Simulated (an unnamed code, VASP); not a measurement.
## One calculation of CdO5, two programs

```
CELL_PARAMETERS angstrom
3.46375 0.00000 0.00000
-1.73187 2.99969 0.00000
0.00000 0.00000 6.37299
ATOMIC_POSITIONS crystal
Cd 0.00000 0.00000 0.00000
O 0.00000 0.00000 0.72470
O 0.00000 0.00000 0.27530
O 0.50000 0.00000 0.00000
O 0.00000 0.50000 0.00000
O 0.50000 0.50000 0.00000
```

Alike in both runs: task single point; functional PBE; k mesh 6 × 6 × 4; occupations gaussian, width 0.1 eV; collinear spin.

|  | VASP | unnamed code |
| --- | --- | --- |
| version | VASP 6.6.1 | unnamed code |
| potentials or method | VASP PAW PBE potentials, release 64 (Cd_sv_GW, O) | scalar-relativistic, plane waves, PAW |
| plane-wave cutoff (eV) | 700 | 420 |
| valence electrons in the cell | 50 | 50 |

VASP gave:

| Quantity | Value |
| --- | --- |
| gap on the k mesh at the Fermi level (eV) | none |
| rms of the force components (eV/Å) | 2.289 |
| net moment per atom (μB) | 0.33 |
| size of the moment on the site where the two differ most (μB) | 0.66 |

Question: Which values does the unnamed code return?

Answer: gap on the k mesh at the Fermi level (eV): none; rms of the force components (eV/Å): 2.253; net moment per atom (μB): 0.33; size of the moment on the site where the two differ most (μB): 0.64.

Site moments also hang on the region over which each program counts them. Atom by atom the forces differ by 0.036 eV/Å (rms over components). A gap of «none» marks a metal or a gap that the smearing closes. The functional is the same, so the differences come from potentials, cutoffs and numerics.

Time and hardware:

|  | VASP | unnamed code |
| --- | --- | --- |
| wall time | not given | 11 s |
| run on | 1 core | 1 thread |
| processor | Intel Xeon 6975P-C (Granite Rapids) | Intel Xeon at 2.7 GHz |
| launch command | `mpirun -np 1 vasp_std > vasp.out` | `dft run input.yaml --threads 1 --pin off --max-ram 2560MiB --backend cpu --events-out ev --progress --plain --runs-dir out` |

Each run was timed once on a shared host, so it is rough. A run may also have computed things that aren't shown. The unnamed code was a development build.
